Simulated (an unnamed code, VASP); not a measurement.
**K in VASP and in the unnamed code**

```
CELL_PARAMETERS angstrom
0.00000 5.01435 5.01435
5.01435 0.00000 5.01435
5.01435 5.01435 0.00000
ATOMIC_POSITIONS crystal
K 0.25000 0.25000 0.25000
K 0.75000 0.75000 0.75000
K 0.50000 0.50000 0.50000
```

Alike in both runs: task relaxation of cell and atoms; functional PBE; k mesh 4 × 4 × 4; occupations gaussian, width 0.1 eV; no spin polarisation.

|  | VASP | unnamed code |
| --- | --- | --- |
| version | VASP 6.6.1 | unnamed code |
| potentials or method | VASP PAW PBE potentials, release 64 (K_sv), cutoff 600 eV | scalar-relativistic, plane waves, PAW |
| valence electrons in the cell | 27 | 27 |

```csv
,VASP,unnamed code,unnamed code less VASP
"gap on the k mesh at the Fermi level, each at its own relaxed structure (eV)",none,none,-
relaxed volume (Å³/atom),88.20,84.05,-4.143
relaxed cell length with the largest relative difference (Å),7.206,7.091,-0.1147
```

A gap of «none» marks a metal or a gap that the smearing closes.

Time and hardware:

- unnamed code: 2.7 s of wall time on 2 threads of an Arm Neoverse V2, started by `dft run input.yaml --threads 2 --pin off --max-ram 5120MiB --backend cpu --events-out ev --progress --plain --runs-dir out`.

Each time is that of a single run on a host shared with other jobs, which can slow it. The unnamed code's time covers its whole relaxation, of 2 steps. The unnamed code was a development build.
